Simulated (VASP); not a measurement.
# Sb (Im-3m) in VASP: further runs

The runs below take Sb through single point, relaxation of cell and atoms, with r2SCAN.

All numbers are computed with VASP 6.6.1; they aren't measurements. Logs are shortened: lines on timing, memory, paths and dates and some standing lists are left out, and cuts for length are marked.

### 1 The cell of the first run

The structure is cubic, space group Im-3m (No. 229). Conventional cell: a = 3.787 Å, b = 3.787 Å, c = 3.787 Å, α = 90.00°, β = 90.00°, γ = 90.00°. Within 4.3 Å of Sb (site symmetry m-3m) lie 14 Sb at 3.28 to 3.79 Å.

This isn't the form of Sb at room conditions, which is rhombohedral.

### 2 Single point, r2SCAN

POSCAR

```
Sb
1.0
   -1.8933328894      1.8933328894      1.8933328894
    1.8933328894     -1.8933328894      1.8933328894
    1.8933328894      1.8933328894     -1.8933328894
Sb
1
Direct
    0.0000000000      0.0000000000      0.0000000000
```

INCAR.step1

```
SYSTEM = Sb
PREC = Accurate ; ENCUT = 550
ISMEAR = -1 ; SIGMA = 0.1
LREAL = .FALSE. ; LASPH = .TRUE.
NELM = 120 ; NBANDS = 8
GGA = PE ; ALGO = Normal
EDIFF = 1E-5 ; LWAVE = .TRUE.
LCHARG = .FALSE. ; GGA_COMPAT = .FALSE.
```

INCAR.step2

```
SYSTEM = Sb
PREC = Accurate ; ENCUT = 550
EDIFF = 1E-6 ; ISMEAR = -1
SIGMA = 0.1 ; LREAL = .FALSE.
LASPH = .TRUE. ; NELM = 120
ALGO = Normal ; ISIF = 2
LWAVE = .FALSE. ; LCHARG = .TRUE.
METAGGA = R2SCAN ; LMIXTAU = .TRUE.
LELF = .TRUE. ; LVHAR = .TRUE.
NBANDS = 8 ; ISTART = 1
GGA_COMPAT = .FALSE.
```

KPOINTS

```
Automatic mesh
0
G
  7 7 7
  0 0 0
```

Potentials or basis: VASP PAW PBE potentials, release 64 (Sb).

Run with:

```sh
> cat potpaw_PBE.64/Sb/POTCAR > POTCAR
> cp INCAR.step1 INCAR
> mpirun -np 1 vasp_std > vasp.out
> cp INCAR.step2 INCAR
> mpirun -np 1 vasp_std > vasp.out
```

OUTCAR:

```text
SYSTEM = Sb
   PREC = Accurate
   ENCUT = 550
   EDIFF = 1E-6
   ISMEAR = -1
   LREAL = .FALSE.
   LASPH = .TRUE.
   NELM = 120
   ISIF = 2
   METAGGA = R2SCAN
   ISTART = 1

 ion  position               nearest neighbor table
   1  0.000  0.000  0.000-

  LATTYP: Found a body centered cubic cell.
 ALAT       =     3.7866657788

  Lattice vectors:

 A1 = (  -1.8933328894,   1.8933328894,   1.8933328894)
 A2 = (   1.8933328894,  -1.8933328894,   1.8933328894)
 A3 = (   1.8933328894,   1.8933328894,  -1.8933328894)

Analysis of symmetry for initial positions (statically):
=====================================================================
 Subroutine PRICEL returns:
 Original cell was already a primitive cell.

 Routine SETGRP: Setting up the symmetry group for a
 body centered cubic supercell.

 Subroutine GETGRP returns: Found 48 space group operations
 (whereof 48 operations were pure point group operations)
 out of a pool of 48 trial point group operations.

The static configuration has the point symmetry O_h .

Analysis of symmetry for dynamics (positions and initial velocities):
=====================================================================
 Subroutine PRICEL returns:
 Original cell was already a primitive cell.

 Routine SETGRP: Setting up the symmetry group for a
 body centered cubic supercell.

 Subroutine GETGRP returns: Found 48 space group operations
 (whereof 48 operations were pure point group operations)
 out of a pool of 48 trial point group operations.

The dynamic configuration has the point symmetry O_h .

 Subroutine INISYM returns: Found 48 space group operations
 (whereof 48 operations are pure point group operations),
 and found     1 'primitive' translations

----------------------------------------------------------------------------------------

                                     Primitive cell

  volume of cell :      27.1482

  direct lattice vectors                    reciprocal lattice vectors
    -1.893332889  1.893332889  1.893332889     0.000000000  0.264084569  0.264084569
     1.893332889 -1.893332889  1.893332889     0.264084569  0.000000000  0.264084569
     1.893332889  1.893332889 -1.893332889     0.264084569  0.264084569  0.000000000

  length of vectors
     3.279348760  3.279348760  3.279348760     0.373471979  0.373471979  0.373471979

  position of ions in fractional coordinates (direct lattice)
     0.000000000  0.000000000  0.000000000

  ion indices of the primitive-cell ions
   primitive index   ion index
                 1           1

----------------------------------------------------------------------------------------

 KPOINTS: Automatic mesh

Automatic generation of k-mesh.
 Grid dimensions read from file:
 generate k-points for:    7    7    7

 Generating k-lattice:

  Cartesian coordinates                     Fractional coordinates (reciprocal lattice)
     0.000000000  0.037726367  0.037726367     0.142857143  0.000000000  0.000000000
     0.037726367  0.000000000  0.037726367     0.000000000  0.142857143  0.000000000
     0.037726367  0.037726367  0.000000000     0.000000000  0.000000000  0.142857143

  Length of vectors
     0.053353140  0.053353140  0.053353140

  Shift w.r.t. Gamma in fractional coordinates (k-lattice)
     0.000000000  0.000000000  0.000000000

 Subroutine IBZKPT returns following result:
 ===========================================

 Found     20 irreducible k-points:

 Following reciprocal coordinates:
            Coordinates               Weight
  0.000000  0.000000  0.000000      1.000000
  0.142857  0.000000  0.000000     12.000000
  0.285714  0.000000  0.000000     12.000000
  0.428571  0.000000  0.000000     12.000000
  0.142857  0.142857  0.000000     24.000000
  0.285714  0.142857  0.000000     48.000000
[... 12 lines left out ...]
 -0.428571 -0.428571  0.285714      8.000000
 -0.428571  0.428571  0.428571      6.000000
   k-points           NKPTS =     20   k-points in BZ     NKDIM =     20   number of bands    NBANDS=      8
   number of dos      NEDOS =    301   number of ions     NIONS =      1
   total plane-waves  NPLWV =  21952
   dimension x,y,z NGX =    28 NGY =   28 NGZ =   28
   dimension x,y,z NGXF=    56 NGYF=   56 NGZF=   56
   ions per type =               1
   NGX,Y,Z   is equivalent  to a cutoff of  14.19, 14.19, 14.19 a.u.
   NGXF,Y,Z  is equivalent  to a cutoff of  28.39, 28.39, 28.39 a.u.
 SYSTEM =  Sb
   PREC   = accura    normal or accurate (medium, high low for compatibility)
   ISTART =      1    job   : 0-new  1-cont  2-samecut
   ICHARG =      0    charge: 1-file 2-atom 10-const
   ISPIN  =      1    spin polarized calculation?
   LNONCOLLINEAR =      F non collinear calculations
   LSORBIT =      F    spin-orbit coupling
   LASPH  =      T    aspherical Exc in radial PAW
   ENCUT  =  550.0 eV  40.42 Ry    6.36 a.u.   6.27  6.27  6.27*2*pi/ulx,y,z
   NELM   =    120;   NELMIN=  2; NELMDL=  0     # of ELM steps
   EDIFF  = 0.1E-05   stopping-criterion for ELM
   LREAL  =      F    real-space projection
   EDIFFG = 0.1E-04   stopping-criterion for IOM
   NSW    =      0    number of steps for IOM
   IBRION =     -1    ionic relax: 0-MD 1-quasi-New 2-CG
   NFREE  =      0    steps in history (QN), initial steepest desc. (CG)
   ISIF   =      2    stress and relaxation
   ISYM   =      2    0-nonsym 1-usesym 2-fastsym
   POTIM  = 0.5000    time-step for ionic-motion
   TEBEG  =    0.0;   TEEND  =   0.0 temperature during run
   PSTRESS=    0.0 pullay stress
   NELECT =       5.0000    total number of electrons
   NUPDOWN=      -1.0000    fix difference up-down
   EMIN   =  10.00;   EMAX   =-10.00  energy-range for DOS
   EFERMI =   0.00;   METHOD = LEGACY
   ISMEAR =    -1;   SIGMA  =   0.10  broadening in eV -4-tet -1-fermi 0-gaus
   EFERMI_NEDOS =   21; number of points for ismear=-14 and -15
   IALGO  =     38    algorithm
   IMIX   =      4    mixing-type and parameters
     AMIX     =   0.40;   BMIX     =  1.00
     AMIX_MAG =   1.60;   BMIX_MAG =  1.00
  volume/ion in A,a.u.               =      27.15       183.21
  Fermi-wavevector in a.u.,A,eV,Ry     =   0.931432  1.760151 11.803948  0.867566
  Thomas-Fermi vector in A             =   2.057925
   LORBIT       =      0    0 simple, 1 ext, 2 COOP (PROOUT), +10 PAW based schemes
   METAGGA = R2SCAN    functional components
   LHFCALC =     F    Hartree Fock is set to
   AEXX    =    0.0000 exact exchange contribution
   IVDW    =     0    specifies the selected vdW correction
   LEPSILON=     F    determine dielectric tensor
   LRPA    =     F    only Hartree local field effects (RPA)
 non-spin polarized calculation
  energy-cutoff  :      550.00
  volume of cell :       27.15
 maximum number of plane-waves:       806
 NGX is ok and might be reduce to    28

 number of electron       5.0000000 magnetization

 Free energy of the ion-electron system (eV)
  ---------------------------------------------------
  ext. energy  EPLUGINS =         0.00000000
  ---------------------------------------------------
  free energy    TOTEN  =       -25.28103837 eV

  energy without entropy =      -25.24297923  energy(sigma->0) =      -25.26200880

 E-fermi :   8.4016     XC(G=0): -10.7347

 val. band max:        8.2172627478   @ k =  -0.2857   0.2857   0.2857
 cond. band min:       8.4453176124   @ k =   0.2857   0.1429   0.1429
 fundamental gap:      0.2280548647
 Fermi energy:         8.4016120141

 k-point     1 :       0.0000    0.0000    0.0000
  band No.  band energies     occupation
      1      -5.1120      2.00000
      2      13.9842      0.00000
      3      13.9842      0.00000
      4      13.9842      0.00000
      5      19.2016      0.00000
      6      19.2016      0.00000
      7      19.2016      0.00000
      8      20.9354      0.00000

 k-point     2 :       0.1429    0.0000    0.0000
  band No.  band energies     occupation
      1      -4.6646      2.00000
      2      11.2239      0.00000
      3      12.7671      0.00000
      4      13.6513      0.00000
      5      17.7004      0.00000
      6      17.7157      0.00000
      7      20.0596      0.00000
      8      20.5850      0.00000

 k-point     3 :       0.2857    0.0000    0.0000
  band No.  band energies     occupation
      1      -3.3488      2.00000
      2       6.8572      2.00000
      3      11.0612      0.00000
      4      12.9077      0.00000
      5      16.1201      0.00000
      6      16.3224      0.00000
      7      20.5995      0.00000
      8      21.6014      0.00000

 k-point     4 :       0.4286    0.0000    0.0000
  band No.  band energies     occupation
      1      -1.4189      2.00000
      2       3.2241      2.00000
      3      10.0748      0.00000
      4      12.3561      0.00000
      5      15.3559      0.00000
      6      15.6154      0.00000
      7      22.2785      0.00000
      8      23.2397      0.00000

 k-point     5 :       0.1429    0.1429    0.0000
  band No.  band energies     occupation
      1      -3.7812      2.00000
      2       8.5580      0.34631
      3      10.5776      0.00000
      4      12.4859      0.00000
      5      17.1365      0.00000
      6      17.8993      0.00000
      7      20.0344      0.00000
      8      21.1704      0.00000
[... 133 lines left out ...]
 k-point    18 :      -0.4286    0.4286    0.2857
  band No.  band energies     occupation
      1       0.1919      2.00000
      2       4.8265      2.00000
      3       7.2739      1.99997
      4       8.4829      0.61442
      5      13.5295      0.00000
      6      16.2237      0.00000
      7      21.0382      0.00000
      8      22.1944      0.00000

 k-point    19 :      -0.4286   -0.4286    0.2857
  band No.  band energies     occupation
      1       1.2509      2.00000
      2       5.2208      2.00000
      3       5.2208      2.00000
      4       8.8162      0.03117
      5      13.7616      0.00000
      6      13.7616      0.00000
      7      21.1573      0.00000
      8      25.7060      0.00000

 k-point    20 :      -0.4286    0.4286    0.4286
  band No.  band energies     occupation
      1       1.8296      2.00000
      2       6.1617      2.00000
      3       6.3350      2.00000
      4       6.3350      2.00000
      5      11.8636      0.00000
      6      12.9927      0.00000
      7      24.7459      0.00000
      8      25.4273      0.00000

------------------------ aborting loop because EDIFF is reached ----------------------------------------

  FORCE on cell =-STRESS in cart. coord.  units (eV):
  Direction    XX          YY          ZZ          XY          YZ          ZX
  --------------------------------------------------------------------------------------
  -------------------------------------------------------------------------------------
  Total       -0.0080459     -0.0080459     -0.0080459     -0.0000000      0.0000000     -0.0000000
  in kB       -0.4748347     -0.4748347     -0.4748347     -0.0000000      0.0000000     -0.0000000
  external PRESSURE =      -0.4748347 kB  Pullay stress =       0.0000000 kB

 VOLUME and BASIS-vectors are now :
 -----------------------------------------------------------------------------
  energy-cutoff  :      550.00
  volume of cell :       27.15
      direct lattice vectors                 reciprocal lattice vectors
    -1.893332889  1.893332889  1.893332889     0.000000000  0.264084569  0.264084569
     1.893332889 -1.893332889  1.893332889     0.264084569  0.000000000  0.264084569
     1.893332889  1.893332889 -1.893332889     0.264084569  0.264084569  0.000000000

 POSITION                                       TOTAL-FORCE (eV/Angst)
 -----------------------------------------------------------------------------------
      0.00000      0.00000      0.00000         0.000000      0.000000      0.000000
 -----------------------------------------------------------------------------------
    total drift:                                0.000000      0.000000     -0.000000

  FREE ENERGIE OF THE ION-ELECTRON SYSTEM (eV)
  ---------------------------------------------------
  free  energy   TOTEN  =       -25.2810383657 eV

  energy  without entropy=      -25.2429792309  energy(sigma->0) =      -25.26200880
```

Wall time 25 s (1 thread of AMD EPYC 7R13 (Zen 3), shared host); peak memory 0.12 GiB.

What came out:

| Property | Result |
| --- | --- |
| Free energy | -25.2810 eV |
| Pressure | 0.0 GPa |
| Band gap on the k mesh | zero (an odd number of electrons rules out a gap without spin polarisation) |

Caveat: the PAW data sets were made with another functional, which shifts forces and pressure a little; spin-orbit coupling is left out, which moves the levels of the heavy elements; an odd number of electrons without spin polarisation forces a metal; a magnetic or distorted state may lie lower.

(Continued in part 2 of 2.)

The gap in the log of VASP goes by the Fermi energy; the results here count the filled bands.